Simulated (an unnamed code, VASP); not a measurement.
**Two plane-wave programs on LaYN2**

```
La Y N
1.0
     3.64293    0.00000    0.00000
    -1.82147    3.15487    0.00000
     0.00000    0.00000    7.86930
La Y N
1 1 2
Cartesian
  0.0000 0.0000 0.0000
  0.0000 0.0000 3.9346
  0.0000 2.1032 0.0000
  1.8215 1.0516 0.0000
```

Alike in both runs: task relaxation of cell and atoms; functional PBE; k mesh 6 × 6 × 2; occupations gaussian, width 0.1 eV; no spin polarisation.

|  | VASP | unnamed code |
| --- | --- | --- |
| version | VASP 6.6.1 | unnamed code |
| potentials or method | VASP PAW PBE potentials, release 64 (La, Y_sv, N), cutoff 600 eV | scalar-relativistic, plane waves, PAW |
| valence electrons in the cell | 32 | 32 |

The unnamed code gave:

- gap on the k mesh at the Fermi level, each at its own relaxed structure (eV): none
- relaxed volume (Å³/atom): 28.24
- relaxed length of the cell vector where the two differ most in proportion (Å): 7.868

Estimate VASP's values.

gap on the k mesh at the Fermi level, each at its own relaxed structure (eV): none; relaxed volume (Å³/atom): 28.23; relaxed length of the cell vector where the two differ most in proportion (Å): 7.866.

A gap of «none» marks a metal or a gap that the smearing closes.

The k mesh is coarse, so the values compare programs but aren't converged. Neither program's run includes spin-orbit coupling. Noted on VASP's run: the volume moved by over 15 %.

Run times:

|  | VASP | unnamed code |
| --- | --- | --- |
| wall time | not given | 6.2 s |
| run on | 1 core | 1 thread |
| processor | Intel Xeon 6975P-C (Granite Rapids) | AMD EPYC 9R45 (Zen 5) |
| launch command | `mpirun -np 1 vasp_std > vasp.out` | `dft run input.yaml --threads 1 --pin off --max-ram 2560MiB --backend cpu --events-out ev --progress --plain --runs-dir out` |

Each time is that of a single run on a shared host, so it is rough. The unnamed code's time covers its whole relaxation, of 8 steps. The unnamed code was a development build. These times show the scale of the cost.
